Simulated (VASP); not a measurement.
# Pd (P6/mmm) in VASP: further runs

Runs on Pd. Level: PBE. Tasks: single point.

Program: VASP 6.6.1. These are calculated values, not measurements. Logs are shortened: lines on timing, memory, paths and dates and some standing lists are left out, and cuts for length are marked.

### 1 The cell of the first run

It takes space group P6/mmm (No. 191, hexagonal). Conventional cell: a = 4.506 Å, b = 4.506 Å, c = 2.673 Å, α = 90.00°, β = 90.00°, γ = 120.00°. Within 3.5 Å of Pd (site symmetry 6/mmm) lie 14 Pd at 2.67 to 2.92 Å. Pd (site symmetry -6m2) has 11 Pd at 2.60 to 2.92 Å within 3.4 Å.

This isn't the form of Pd at room conditions, which is fcc.

### 2 Single point, PBE, collinear spin

File INCAR:

```
PREC = Accurate
ENCUT = 520
EDIFF = 1E-6
ISMEAR = -1
SIGMA = 0.05
LREAL = F
LASPH = T
NELM = 150
ALGO = Normal
ISIF = 2
LWAVE = F
LCHARG = T
ISPIN = 2
MAGMOM = 0.5 0.5 0.5
LORBIT = 11
LMAXMIX = 4
GGA = PE
LELF = T
LVHAR = T
NBANDS = 26
```

File KPOINTS:

```
Automatic mesh
0
Gamma
  8 8 12
```

File POSCAR:

```
Pd
1.0
    4.5062261304      0.0000000000      0.0000000000
   -2.2531130652      3.9025063041      0.0000000000
    0.0000000000      0.0000000000      2.6731704414
Pd
3
Direct
    0.0000000000      1.0000000000      1.0000000000
    0.3333333333      0.6666666667      0.5000000000
    0.6666666667      0.3333333333      0.5000000000
```

Potentials or basis: VASP PAW PBE potentials, release 64 (Pd).

Command:

```sh
> cat potpaw_PBE.64/Pd/POTCAR > POTCAR
> mpirun -np 1 vasp_std > vasp.out
```

OUTCAR:

```text
PREC = Accurate
   ENCUT = 520
   EDIFF = 1E-6
   ISMEAR = -1
   LREAL = F
   LASPH = T
   NELM = 150
   ISIF = 2
   ISPIN = 2
   LORBIT = 11
   GGA = PE

 ion  position               nearest neighbor table
   1  0.000  0.000  0.000-   2 2.92   3 2.92   2 2.92   3 2.92   2 2.92   2 2.92   3 2.92   3 2.92
                             3 2.92   3 2.92   2 2.92   2 2.92
   2  0.333  0.667  0.500-   3 2.60   3 2.60   3 2.60   1 2.92   1 2.92   1 2.92   1 2.92   1 2.92
                             1 2.92
   3  0.667  0.333  0.500-   2 2.60   2 2.60   2 2.60   1 2.92   1 2.92   1 2.92   1 2.92   1 2.92
                             1 2.92

  LATTYP: Found a hexagonal cell.
 ALAT       =     4.5062261304
 C/A-ratio  =     0.5932171098

  Lattice vectors:

 A1 = (   4.5062261304,   0.0000000000,   0.0000000000)
 A2 = (  -2.2531130652,   3.9025063041,   0.0000000000)
 A3 = (   0.0000000000,   0.0000000000,   2.6731704414)

Analysis of symmetry for initial positions (statically):
=====================================================================
 Subroutine PRICEL returns:
 Original cell was already a primitive cell.

 Routine SETGRP: Setting up the symmetry group for a
 hexagonal supercell.

 Subroutine GETGRP returns: Found 24 space group operations
 (whereof 24 operations were pure point group operations)
 out of a pool of 24 trial point group operations.

The static configuration has the point symmetry D_6h.

Analysis of symmetry for dynamics (positions and initial velocities):
=====================================================================
 Subroutine PRICEL returns:
 Original cell was already a primitive cell.

 Routine SETGRP: Setting up the symmetry group for a
 hexagonal supercell.

 Subroutine GETGRP returns: Found 24 space group operations
 (whereof 24 operations were pure point group operations)
 out of a pool of 24 trial point group operations.

The dynamic configuration has the point symmetry D_6h.

Analysis of structural, dynamic, and magnetic symmetry:
=====================================================================
 Subroutine PRICEL returns:
 Original cell was already a primitive cell.

 Routine SETGRP: Setting up the symmetry group for a
 hexagonal supercell.

 Subroutine GETGRP returns: Found 24 space group operations
 (whereof 24 operations were pure point group operations)
 out of a pool of 24 trial point group operations.

The overall configuration has the point symmetry D_6h.

 Subroutine INISYM returns: Found 24 space group operations
 (whereof 24 operations are pure point group operations),
 and found     1 'primitive' translations

----------------------------------------------------------------------------------------

                                     Primitive cell

  volume of cell :      47.0092

  direct lattice vectors                    reciprocal lattice vectors
     4.506226130  0.000000000  0.000000000     0.221915184  0.128122791  0.000000000
    -2.253113065  3.902506304  0.000000000     0.000000000  0.256245582  0.000000000
     0.000000000  0.000000000  2.673170441     0.000000000  0.000000000  0.374087632

  length of vectors
     4.506226130  4.506226130  2.673170441     0.256245582  0.256245582  0.374087632

  position of ions in fractional coordinates (direct lattice)
     0.000000000  0.000000000  0.000000000
     0.333333333  0.666666667  0.500000000
     0.666666667  0.333333333  0.500000000

  ion indices of the primitive-cell ions
   primitive index   ion index
                 1           1
                 2           2
                 3           3

----------------------------------------------------------------------------------------

 KPOINTS: Automatic mesh

Automatic generation of k-mesh.
 Grid dimensions read from file:
 generate k-points for:    8    8   12

 Generating k-lattice:

  Cartesian coordinates                     Fractional coordinates (reciprocal lattice)
     0.027739398  0.016015349  0.000000000     0.125000000  0.000000000  0.000000000
     0.000000000  0.032030698  0.000000000     0.000000000  0.125000000  0.000000000
     0.000000000  0.000000000  0.031173969     0.000000000  0.000000000  0.083333333

  Length of vectors
     0.032030698  0.032030698  0.031173969

  Shift w.r.t. Gamma in fractional coordinates (k-lattice)
     0.000000000  0.000000000  0.000000000

 Subroutine IBZKPT returns following result:
 ===========================================

 Found     70 irreducible k-points:

 Following reciprocal coordinates:
            Coordinates               Weight
  0.000000  0.000000  0.000000      1.000000
  0.125000  0.000000  0.000000      6.000000
  0.250000  0.000000  0.000000      6.000000
  0.375000  0.000000  0.000000      6.000000
  0.500000  0.000000  0.000000      3.000000
  0.125000  0.125000  0.000000      6.000000
[... 16 lines left out ...]
  0.250000  0.000000  0.166667     12.000000
  0.375000  0.000000  0.166667     12.000000
 [... further k-points ...]
   k-points           NKPTS =     70   k-points in BZ     NKDIM =     70   number of bands    NBANDS=     26
   number of dos      NEDOS =    301   number of ions     NIONS =      3
   total plane-waves  NPLWV =  25920
   dimension x,y,z NGX =    36 NGY =   36 NGZ =   20
   dimension x,y,z NGXF=    72 NGYF=   72 NGZF=   40
   ions per type =               3
   NGX,Y,Z   is equivalent  to a cutoff of  13.28, 13.28, 12.44 a.u.
   NGXF,Y,Z  is equivalent  to a cutoff of  26.56, 26.56, 24.88 a.u.
 SYSTEM =  unknown system
   PREC   = accura    normal or accurate (medium, high low for compatibility)
   ISTART =      0    job   : 0-new  1-cont  2-samecut
   ICHARG =      2    charge: 1-file 2-atom 10-const
   ISPIN  =      2    spin polarized calculation?
   LNONCOLLINEAR =      F non collinear calculations
   LSORBIT =      F    spin-orbit coupling
   LASPH  =      T    aspherical Exc in radial PAW
   ENCUT  =  520.0 eV  38.22 Ry    6.18 a.u.   8.38  8.38  4.97*2*pi/ulx,y,z
   NELM   =    150;   NELMIN=  2; NELMDL= -5     # of ELM steps
   EDIFF  = 0.1E-05   stopping-criterion for ELM
   LREAL  =      F    real-space projection
   EDIFFG = 0.1E-04   stopping-criterion for IOM
   NSW    =      0    number of steps for IOM
   IBRION =     -1    ionic relax: 0-MD 1-quasi-New 2-CG
   NFREE  =      0    steps in history (QN), initial steepest desc. (CG)
   ISIF   =      2    stress and relaxation
   ISYM   =      2    0-nonsym 1-usesym 2-fastsym
   POTIM  = 0.5000    time-step for ionic-motion
   TEBEG  =    0.0;   TEEND  =   0.0 temperature during run
   PSTRESS=    0.0 pullay stress
   NELECT =      30.0000    total number of electrons
   NUPDOWN=      -1.0000    fix difference up-down
   EMIN   =  10.00;   EMAX   =-10.00  energy-range for DOS
   EFERMI =   0.00;   METHOD = LEGACY
   ISMEAR =    -1;   SIGMA  =   0.05  broadening in eV -4-tet -1-fermi 0-gaus
   EFERMI_NEDOS =   21; number of points for ismear=-14 and -15
   IALGO  =     38    algorithm
   IMIX   =      4    mixing-type and parameters
     AMIX     =   0.40;   BMIX     =  1.00
     AMIX_MAG =   1.60;   BMIX_MAG =  1.00
  volume/ion in A,a.u.               =      15.67       105.74
  Fermi-wavevector in a.u.,A,eV,Ry     =   1.409465  2.663502 27.029203  1.986590
  Thomas-Fermi vector in A             =   2.531518
   LORBIT       =     11    0 simple, 1 ext, 2 COOP (PROOUT), +10 PAW based schemes
   GGA     = PE    functional components
   LHFCALC =     F    Hartree Fock is set to
   AEXX    =    0.0000 exact exchange contribution
   IVDW    =     0    specifies the selected vdW correction
   LEPSILON=     F    determine dielectric tensor
   LRPA    =     F    only Hartree local field effects (RPA)
 spin polarized calculation
  energy-cutoff  :      520.00
  volume of cell :       47.01
 maximum number of plane-waves:      1282
 NGX is ok and might be reduce to    36

 number of electron      29.9999986 magnetization      -0.0014342

 number of electron      29.9999986 magnetization       0.0007922

 Free energy of the ion-electron system (eV)
  ---------------------------------------------------
  ext. energy  EPLUGINS =         0.00000000
  ---------------------------------------------------
  free energy    TOTEN  =       -15.36412424 eV

  energy without entropy =      -15.31097463  energy(sigma->0) =      -15.33754943

 E-fermi :   8.7984     XC(G=0): -12.7973

 val. band max:        8.7952959939   @ k =   0.1250   0.0000   0.0000
 cond. band min:       8.8226277194   @ k =   0.3750   0.0000   0.5000
 fundamental gap:      0.0273317255
 Fermi energy:         8.7983669292

 spin component 1

 k-point     1 :       0.0000    0.0000    0.0000
  band No.  band energies     occupation
      1       2.1286      1.00000
      2       4.0183      1.00000
      3       5.3983      1.00000
      4       5.8062      1.00000
      5       5.8216      1.00000
      6       5.8216      1.00000
[... 18 lines left out ...]
     25      29.0110      0.00000
     26      29.0110      0.00000
[... 644 lines left out ...]
      4       5.1824      1.00000
      5       5.2979      1.00000
      6       5.8301      1.00000
[... 18 lines left out ...]
     25      25.5953      0.00000
     26      27.0891      0.00000

 [... further k-points ...]

 spin component 2

 k-point     1 :       0.0000    0.0000    0.0000
  band No.  band energies     occupation
      1       2.1286      1.00000
      2       4.0184      1.00000
      3       5.3984      1.00000
      4       5.8064      1.00000
      5       5.8217      1.00000
      6       5.8217      1.00000
[... 18 lines left out ...]
     25      29.0110      0.00000
     26      29.0110      0.00000
[... 644 lines left out ...]
      4       5.1826      1.00000
      5       5.2980      1.00000
      6       5.8302      1.00000
[... 18 lines left out ...]
     25      25.5953      0.00000
     26      27.0892      0.00000

 [... further k-points ...]
[... 5 lines left out ...]
  --------------------------------------------------------------------------------------
  -------------------------------------------------------------------------------------
  Total       -0.1104917     -0.1104917     -0.0994941      0.0000000     -0.0000000      0.0000000
  in kB       -3.7657971     -3.7657971     -3.3909747      0.0000000     -0.0000000      0.0000000
  external PRESSURE =      -3.6408563 kB  Pullay stress =       0.0000000 kB

 VOLUME and BASIS-vectors are now :
 -----------------------------------------------------------------------------
  energy-cutoff  :      520.00
  volume of cell :       47.01
      direct lattice vectors                 reciprocal lattice vectors
     4.506226130  0.000000000  0.000000000     0.221915184  0.128122791  0.000000000
    -2.253113065  3.902506304  0.000000000     0.000000000  0.256245582  0.000000000
     0.000000000  0.000000000  2.673170441     0.000000000  0.000000000  0.374087632

 POSITION                                       TOTAL-FORCE (eV/Angst)
 -----------------------------------------------------------------------------------
      0.00000      0.00000      0.00000        -0.000000      0.000000      0.000000
     -0.00000      2.60167      1.33659         0.000000     -0.000000     -0.000000
      2.25311      1.30084      1.33659        -0.000000      0.000000      0.000000
 -----------------------------------------------------------------------------------
    total drift:                                0.000000      0.000000     -0.000000

  FREE ENERGIE OF THE ION-ELECTRON SYSTEM (eV)
  ---------------------------------------------------
  free  energy   TOTEN  =       -15.3641242419 eV

  energy  without entropy=      -15.3109746262  energy(sigma->0) =      -15.33754943

 total charge

# of ion       s       p       d       tot
------------------------------------------
    1        0.439   0.391   8.468   9.298
    2        0.479   0.432   8.468   9.380
    3        0.479   0.432   8.468   9.380
--------------------------------------------------
tot          1.397   1.256  25.405  28.057

 magnetization (x)

# of ion       s       p       d       tot
------------------------------------------
    1        0.000   0.000   0.000   0.000
    2        0.000   0.000   0.000   0.000
    3        0.000   0.000   0.000   0.000
--------------------------------------------------
tot          0.000   0.000   0.001   0.001
```

Run time: 97 s. Hardware: 1 thread of Intel Xeon 6975P-C (Granite Rapids), shared host; peak memory 0.25 GiB.

Results:

```yaml
Free_energy: -15.3641 eV
Pressure: -0.4 GPa
Band_gap_on_the_k_mesh: zero (filled and empty bands overlap)
Net_moment: 0.00 μB per cell
Valence_electrons_inside_the_program's_atomic_spheres: Pd 9.30, 9.38 (each value once)
```

### 3 Single point, PBE, collinear spin (15.67 Å³/atom)

File INCAR:

```
SYSTEM = Pd
PREC = Accurate
ENCUT = 520
EDIFF = 1E-6
ISMEAR = -1
SIGMA = 0.05
LREAL = .False.
LASPH = .True.
NELM = 150
ALGO = Normal
ISIF = 2
LWAVE = .False.
LCHARG = .False.
ISPIN = 2
MAGMOM = 0.5 0.5 0.5
LORBIT = 11
LMAXMIX = 4
GGA = PE
NBANDS = 26
```

File KPOINTS:

```
regular mesh
0
Gamma
  9 9 13
  0 0 0
```

POSCAR is that of step 2.

Potentials or basis: VASP PAW PBE potentials, release 64 (Pd).

Command:

```sh
> cat potpaw_PBE.64/Pd/POTCAR > POTCAR
> mpirun -np 1 vasp_std > vasp.out
```

It took 82 s on 1 thread of Intel Xeon 6975P-C (Granite Rapids), shared host; peak memory 0.27 GiB.

It converged, with:

- Free energy: -15.3528 eV
- Pressure: -0.2 GPa
- Net moment: 0.33 μB per cell
- Site moments: Pd +0.11 μB
- Valence electrons inside the program's atomic spheres: Pd 9.30, 9.38 (each value once)

Stress tensor (GPa, compression positive):
```
-0.35  0.00  0.00
 0.00 -0.35  0.00
 0.00  0.00  0.20
```

Levels at points of the mesh, in eV from the Fermi level:
Spin up:
```tsv
k point	band 11	band 12	band 13	band 14	band 15	band 16	band 17	band 18	band 19	band 20
(0.00, 0.00, 0.00)	-1.47	-1.47	-1.36	-1.36	0.09	0.09	7.25	7.25	7.27	7.27
```
Spin down:
```
           k point  band 13  band 14  band 15  band 16  band 17  band 18
(0.00, 0.00, 0.00)    -1.28    -1.28     0.17     0.17     7.29     7.29
```

Caveat: a moment this small can come from the mesh or the smearing.

(Part 1 of 2 ends here.)

The gap in the log of VASP goes by the Fermi energy; the results here count the filled bands.